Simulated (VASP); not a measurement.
A run of VASP 6.6.1 is set up as follows.

File INCAR:

```
PREC = Accurate
ENCUT = 400
EDIFF = 1E-6
ISMEAR = -1
SIGMA = 0.0853
LREAL = Auto
LASPH = T
NELM = 120
ALGO = Normal
ISIF = 2
LWAVE = F
LCHARG = F
GGA = PE
ISYM = -1
NBANDS = 86
GGA_COMPAT = F
```

The input KPOINTS:

```
explicit points
1
Reciprocal
  0.25000000   0.25000000   0.25000000 1
```

The input POSCAR:

```
CoSi2
1.0
    7.4169260000     -0.1672480000     -0.1219080000
   -0.1672480000      7.1745680000      0.0683210000
   -0.1219080000      0.0683210000      6.7525770000
Si Co
16 8
Direct
    0.5655101316      0.7064371697      0.8041440646
    0.0197491633      0.5586636806      0.3962389647
    0.1107706846      0.0495782350      0.7596311154
    0.7944101049      0.7546522984      0.0719876793
    0.4832588080      0.3783546574      0.7956389903
    0.7792683259      0.0576000516      0.3582292731
    0.8320013588      0.8703792424      0.6458995494
    0.7112421483      0.4136322223      0.5155709207
    0.3516441374      0.5025357464      0.4273341109
    0.1267947164      0.0985211845      0.4118971504
    0.1180975544      0.6668201756      0.9987981204
    0.8549706164      0.3961629687      0.0697438189
    0.6558508545      0.1342822885      1.0098993563
    0.4954990255      0.8634186945      0.3566997706
    0.3664892644      0.9321150406     -0.0456542826
    0.1591854462      0.3478767083      0.9572217680
    0.2108091271      0.7392453619      0.6563177786
    0.9734585283      0.0756729820      0.0928709630
    0.8443623933      0.1822220944      0.7329388373
    0.1355393826      0.3307184828      0.6102435141
    0.1834527740      0.8286650498      0.2794654746
    0.5259535001      0.0270737747      0.7103238115
    0.5867155696      0.3657826696      0.2175373467
    0.8689593778      0.5730490161      0.7412155119
```

Potentials or basis: VASP PAW PBE potentials, release 64 (Si, Co).

Launch:

```console
$ cat potpaw_PBE.64/Si/POTCAR potpaw_PBE.64/Co/POTCAR > POTCAR
$ mpirun -np 1 vasp_std > vasp.out
```

Question: Estimate the pressure.

Answer: -8.0 GPa.

Question: Estimate the largest force.

Answer: 2.611 eV/Å.

Stress tensor (GPa, compression positive):
```
-8.16  2.24  1.73
 2.24 -7.10  0.12
 1.73  0.12 -8.75
```

Caveat: the atoms stand as in a frame of molecular dynamics. Spin polarisation is off, so any magnetic state and its effect on volume and gap are missing.

Cost: the PBE single point behind this (24 atoms in its input) took 62 s of wall time on one MPI rank of Intel Xeon 6975P-C (Granite Rapids). The host was shared with other jobs, which can slow a run.
